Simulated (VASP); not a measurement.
Write the native input for VASP 6.6.1 that does the following.

- Task: single point
- Functional: LDA
- Potentials or basis: VASP PAW LDA potentials, release 64 (Ge_d)
- Cutoff: 410 eV
- k mesh: 12 × 12 × 1
- Occupations: gaussian, width 0.1 eV
- Spin: no spin polarisation
- Dipole correction: yes
- Further INCAR settings: ALGO = Normal; EDIFF = 1e-06; NBANDS = 21; NELMDL = -8

The structure of Ge lies in POSCAR:

```
Ge
1.0
    3.8310000000      0.0000000000      0.0000000000
   -1.9155000000      3.3177433219      0.0000000000
    0.0000000000      0.0000000000     28.0000000000
Ge
2
Direct
    0.3333333333      0.6666666667      0.5153035714
    0.6666666667      0.3333333333      0.4846964286
```

The input as run:

INCAR

```
SYSTEM = Ge
ALGO     = Normal         ! electronic algorithm
DIPOL    = 0.5 0.5 0.500
EDIFF    = 1E-6           ! SCF threshold, eV
ENCUT    = 410            ! plane-wave cutoff, eV
GGA_COMPAT= .False.      
IDIPOL   = 3            
ISIF     = 2              ! what is computed and relaxed
ISMEAR   = 0              ! smearing method
LASPH    = .True.         ! aspherical terms in the spheres
LCHARG   = .True.         ! write CHGCAR
LDIPOL   = .True.       
LELF     = .True.         ! ELF
LREAL    = .False.        ! projectors in reciprocal space
LVACPOTAV= .True.       
LVHAR    = .True.       
LWAVE    = .False.        ! write WAVECAR
NBANDS   = 21             ! bands
NELM     = 120            ! most SCF steps
NELMDL   = -8           
PREC     = Accurate       ! precision mode
SIGMA    = 0.1            ! smearing width, eV
```

KPOINTS

```
k-points
0
Gamma
  12 12 1
  0 0 0
```

Potentials or basis: VASP PAW LDA potentials, release 64 (Ge_d).

Run with:

```bash
$ cat potpaw_LDA.64/Ge_d/POTCAR > POTCAR
$ mpirun -np 1 vasp_std > vasp.out
```

Results of the run:

- Largest force: 0.670 eV/Å
- Band gap on the k mesh: zero (bands 14 and 15 overlap by 0.43 eV)

Wall time 4.3 min on 1 thread of Intel Xeon 8481C, on a shared host, peak memory 0.32 GiB.
